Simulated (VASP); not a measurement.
# TiO2 (P4_2/mnm) in VASP: single point with HSE06

Aim: the single point of TiO2 with HSE06.

Program: VASP 6.6.1. These are calculated values, not measurements. Logs are shortened: lines on timing, memory, paths and dates and some standing lists are left out, and cuts for length are marked.

### 1 The cell of the first run

The structure is tetragonal, space group P4_2/mnm (No. 136). The conventional cell has a = 4.597 Å, b = 4.597 Å, c = 2.953 Å, α = 90.00°, β = 90.00°, γ = 90.00°. Ti (site symmetry mmm) has 6 O at 1.95 to 1.98 Å within 2.6 Å. O (site symmetry m2m) has 3 Ti at 1.95 to 1.98 Å and 1 O at 2.54 Å within 2.6 Å.

### 2 Single point, HSE06

Input file POSCAR:

```
TiO2
1.0
    4.5968534828      0.0000000000      0.0000000000
    0.0000000000      4.5968534828      0.0000000000
    0.0000000000      0.0000000000      2.9534912833
Ti O
2 4
Direct
    0.0000000000      0.0000000000      0.0000000000
    0.5000000000      0.5000000000      0.5000000000
    0.3046432215      0.3046432215      0.0000000000
    0.1953567785      0.8046432215      0.5000000000
    0.8046432215      0.1953567785      0.5000000000
    0.6953567785      0.6953567785      0.0000000000
```

Input file INCAR.step1:

```
SYSTEM = TiO2
PREC = Accurate
ENCUT = 520
EDIFF = 1E-5
ISMEAR = 0
SIGMA = 0.01
LREAL = .False.
LASPH = .True.
NELM = 80
ALGO = Normal
ISIF = 2
LWAVE = .True.
LCHARG = .False.
GGA = PE
NBANDS = 33
KPAR = 2
```

Input file INCAR.step2:

```
SYSTEM = TiO2
PREC = Accurate
ENCUT = 520
EDIFF = 1E-6
ISMEAR = 0
SIGMA = 0.01
LREAL = .False.
LASPH = .True.
NELM = 80
ALGO = Normal
ISIF = 2
LWAVE = .False.
LCHARG = .False.
GGA = PE
LHFCALC = .True.
HFSCREEN = 0.2079
PRECFOCK = Fast
ISTART = 1
NBANDS = 33
KPAR = 2
```

Input file KPOINTS:

```
regular mesh
0
Gamma
  4 4 4
  0 0 0
```

Potentials or basis: VASP PAW PBE potentials, release 64 (Ti_sv, O).

Started as:

```sh
> cat potpaw_PBE.64/Ti_sv/POTCAR potpaw_PBE.64/O/POTCAR > POTCAR
> cp INCAR.step1 INCAR
> mpirun -np 2 vasp_std > vasp.out
> cp INCAR.step2 INCAR
> mpirun -np 2 vasp_std > vasp.out
```

OUTCAR:

```text
SYSTEM = TiO2
   PREC = Accurate
   ENCUT = 520
   EDIFF = 1E-6
   ISMEAR = 0
   LREAL = .False.
   LASPH = .True.
   NELM = 80
   ISIF = 2
   GGA = PE
   LHFCALC = .True.
   HFSCREEN = 0.2079
   PRECFOCK = Fast
   ISTART = 1

 ion  position               nearest neighbor table
   1  0.000  0.000  0.000-   4 1.95   5 1.95   4 1.95   5 1.95   3 1.98   6 1.98
   2  0.500  0.500  0.500-   3 1.95   6 1.95   3 1.95   6 1.95   5 1.98   4 1.98
   3  0.305  0.305  0.000-   2 1.95   2 1.95   1 1.98
   4  0.195  0.805  0.500-   1 1.95   1 1.95   2 1.98
   5  0.805  0.195  0.500-   1 1.95   1 1.95   2 1.98
   6  0.695  0.695  0.000-   2 1.95   2 1.95   1 1.98

  LATTYP: Found a simple tetragonal cell.
 ALAT       =     4.5968534828
 C/A-ratio  =     0.6425028107

  Lattice vectors:

 A1 = (   4.5968534828,   0.0000000000,   0.0000000000)
 A2 = (   0.0000000000,   4.5968534828,   0.0000000000)
 A3 = (   0.0000000000,   0.0000000000,   2.9534912833)

Analysis of symmetry for initial positions (statically):
=====================================================================
 Subroutine PRICEL returns:
 Original cell was already a primitive cell.

 Routine SETGRP: Setting up the symmetry group for a
 simple tetragonal supercell.

 Subroutine GETGRP returns: Found 16 space group operations
 (whereof  8 operations were pure point group operations)
 out of a pool of 16 trial point group operations.

The static configuration has the point symmetry D_2h.
 The point group associated with its full space group is D_4h.

Analysis of symmetry for dynamics (positions and initial velocities):
=====================================================================
 Subroutine PRICEL returns:
 Original cell was already a primitive cell.

 Routine SETGRP: Setting up the symmetry group for a
 simple tetragonal supercell.

 Subroutine GETGRP returns: Found 16 space group operations
 (whereof  8 operations were pure point group operations)
 out of a pool of 16 trial point group operations.

The dynamic configuration has the point symmetry D_2h.
 The point group associated with its full space group is D_4h.

 Subroutine INISYM returns: Found 16 space group operations
 (whereof  8 operations are pure point group operations),
 and found     1 'primitive' translations

[... 104 lines left out ...]
   TEBEG  =    0.0;   TEEND  =   0.0 temperature during run
   PSTRESS=    0.0 pullay stress
   NELECT =      48.0000    total number of electrons
   NUPDOWN=      -1.0000    fix difference up-down
   EMIN   =  10.00;   EMAX   =-10.00  energy-range for DOS
   EFERMI =   0.00;   METHOD = LEGACY
   ISMEAR =     0;   SIGMA  =   0.01  broadening in eV -4-tet -1-fermi 0-gaus
   EFERMI_NEDOS =   21; number of points for ismear=-14 and -15
   IALGO  =     38    algorithm
   IMIX   =      1    mixing-type and parameters
     AMIX     =   0.40;   BMIX     =  1.00
     AMIX_MAG =   1.60;   BMIX_MAG =  1.00
  volume/ion in A,a.u.               =      10.40        70.19
  Fermi-wavevector in a.u.,A,eV,Ry     =   1.499925  2.834447 30.610051  2.249775
  Thomas-Fermi vector in A             =   2.611492
   LORBIT       =      0    0 simple, 1 ext, 2 COOP (PROOUT), +10 PAW based schemes
   GGA     = PE    functional components
   LHFCALC =     T    Hartree Fock is set to
   PRECFOCK=fast      Normal, Fast or Accurate (Low or Medium for compatibility)
   ENCUT4O =  -1.0   cutoff for four orbital integrals eV
   NKREDX  =     1    reduce k-point grid by
   NKREDY  =     1    reduce k-point grid by
   NKREDZ  =     1    reduce k-point grid by
   AEXX    =    0.2500 exact exchange contribution
   HFSCREEN=    0.2079 screening length (either q_TF or 0.3 A-1)
   HFSCREENC=   0.2079 screening length for correlation (either q_TF or 0.3 A-1)
   ENCUTFOCK=  -1.0 apply spherical cutoff to Coloumb kernel
   IVDW    =     0    specifies the selected vdW correction
   LEPSILON=     F    determine dielectric tensor
   LRPA    =     F    only Hartree local field effects (RPA)
 non-spin polarized calculation
 Gauss-broadening in eV      SIGMA  =   0.01
  energy-cutoff  :      520.00
  volume of cell :       62.41
 maximum number of plane-waves:      1698
 NGX is ok and might be reduce to    36

 number of electron      48.0000021 magnetization

 Free energy of the ion-electron system (eV)
  ---------------------------------------------------
  ext. energy  EPLUGINS =         0.00000000
  ---------------------------------------------------
  free energy    TOTEN  =       -66.24881973 eV

  energy without entropy =      -66.24881973  energy(sigma->0) =      -66.24881973

 E-fermi :   4.0077     XC(G=0):  -9.3702

 val. band max:        3.9040899336   @ k =   0.0000   0.0000   0.0000
 cond. band min:       7.2577543735   @ k =   0.0000   0.0000   0.0000
 fundamental gap:      3.3536644399
 Fermi energy:         4.0076872100

 k-point     1 :       0.0000    0.0000    0.0000
  band No.  band energies     occupation
      1     -57.3868      2.00000
      2     -57.3687      2.00000
      3     -32.0373      2.00000
      4     -32.0373      2.00000
      5     -31.8588      2.00000
      6     -31.8588      2.00000
[... 637 lines left out ...]
     32      11.4251      0.00000
     33      11.5091      0.00000

------------------------ aborting loop because EDIFF is reached ----------------------------------------

  FORCE on cell =-STRESS in cart. coord.  units (eV):
  Direction    XX          YY          ZZ          XY          YZ          ZX
  --------------------------------------------------------------------------------------
  -------------------------------------------------------------------------------------
  Total       -0.8240669     -0.8240669     -0.8282051      0.0000000      0.0000000      0.0000000
  in kB      -21.1551457    -21.1551457    -21.2613819      0.0000000      0.0000000      0.0000000
  external PRESSURE =     -21.1905578 kB  Pullay stress =       0.0000000 kB

 VOLUME and BASIS-vectors are now :
 -----------------------------------------------------------------------------
  energy-cutoff  :      520.00
  volume of cell :       62.41
      direct lattice vectors                 reciprocal lattice vectors
     4.596853483  0.000000000  0.000000000     0.217540107  0.000000000  0.000000000
     0.000000000  4.596853483  0.000000000     0.000000000  0.217540107  0.000000000
     0.000000000  0.000000000  2.953491283     0.000000000  0.000000000  0.338582343

 POSITION                                       TOTAL-FORCE (eV/Angst)
 -----------------------------------------------------------------------------------
      0.00000      0.00000      0.00000         0.000000     -0.000000      0.000000
      2.29843      2.29843      1.47675         0.000000     -0.000000      0.000000
      1.40040      1.40040      0.00000         0.078017      0.078017      0.000000
      0.89803      3.69883      1.47675        -0.078017      0.078017      0.000000
      3.69883      0.89803      1.47675         0.078017     -0.078017      0.000000
      3.19645      3.19645      0.00000        -0.078017     -0.078017      0.000000
 -----------------------------------------------------------------------------------
    total drift:                               -0.000005     -0.000003     -0.000000

  FREE ENERGIE OF THE ION-ELECTRON SYSTEM (eV)
  ---------------------------------------------------
  free  energy   TOTEN  =       -66.2488197312 eV

  energy  without entropy=      -66.2488197312  energy(sigma->0) =      -66.24881973
```

It took 14 min on 2 MPI ranks of Intel Xeon 6975P-C (Granite Rapids), shared host; peak memory 0.29 GiB.

Results:

```
Free energy            : -66.2488 eV
Pressure               : -2.1 GPa
Largest force          : 0.110 eV/Å
Band gap on the k mesh : 3.35 eV
```

Forces on the atoms (eV/Å):
```
Ti   0.000  0.000  0.000
Ti   0.000  0.000  0.000
O    0.078  0.078  0.000
O   -0.078  0.078  0.000
O    0.078 -0.078  0.000
O   -0.078 -0.078  0.000
```

Levels at points of the mesh, in eV from the valence-band top:
```
           k point  band 20  band 21  band 22  band 23  band 24  band 25  band 26  band 27  band 28  band 29
(0.00, 0.00, 0.00)    -2.20    -0.75    -0.44    -0.44     0.00     3.35     3.66     3.96     4.05     4.05
(0.50, 0.00, 0.00)    -3.30    -1.76    -1.76    -0.81    -0.81     4.09     4.09     4.63     4.63     5.23
(0.50, 0.50, 0.00)    -2.34    -1.44    -1.44    -1.13    -1.13     3.37     3.37     4.08     4.08     5.51
(0.00, 0.00, 0.50)    -3.02    -2.50    -2.50    -1.60    -1.60     4.53     4.53     4.89     4.89     5.31
(0.50, 0.00, 0.50)    -2.63    -2.22    -2.22    -1.12    -1.12     3.39     3.39     4.92     4.92     5.58
(0.50, 0.50, 0.50)    -2.99    -1.36    -1.36    -0.75    -0.75     4.13     4.13     4.82     4.82     4.95
```

Caveat: the k points lie up to 0.53 Å⁻¹ apart; the structure was generated, so it needn't be the stable form of TiO2; the PAW data sets were made with another functional, which shifts forces and pressure a little. A k mesh can miss the band edges.
